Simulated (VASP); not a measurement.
Here is a VASP 6.6.1 calculation.

INCAR

```
SYSTEM = Lu
  ALGO = Normal
  EDIFF = 1E-8
  ENCUT = 520
  GGA = PE
  ISIF = 2
  ISMEAR = -1
  LASPH = .TRUE.
  LCHARG = .FALSE.
  LEFG = .TRUE.
  LREAL = .FALSE.
  LWAVE = .FALSE.
  NBANDS = 18
  NELM = 100
  PREC = Accurate
  SIGMA = 0.05
```

Contents of KPOINTS:

```
k-points
0
G
  15 15 15
  0 0 0
```

POSCAR

```
Lu
1.0
    0.0000000000      2.4368963300      2.4368963300
    2.4368963300      0.0000000000      2.4368963300
    2.4368963300      2.4368963300      0.0000000000
Lu
1
Direct
    0.0000000000      0.0000000000      0.0000000000
```

Potentials or basis: VASP PAW PBE potentials, release 64 (Lu).

The run is started by

```sh
$ cat potpaw_PBE.64/Lu/POTCAR > POTCAR
$ mpirun -np 1 vasp_std > vasp.out
```

Q: Estimate the band gap on the k mesh.

A: Zero (an odd number of electrons rules out a gap without spin polarisation).

Q: What does it give for the pressure?

A: 0.1 GPa.

Caveat: spin-orbit coupling is left out, which moves the levels of the heavy elements.

The VASP run behind this took 46 s of wall time on one MPI rank of AMD EPYC 9R45 (Zen 5). The host was shared, so the time is rough.
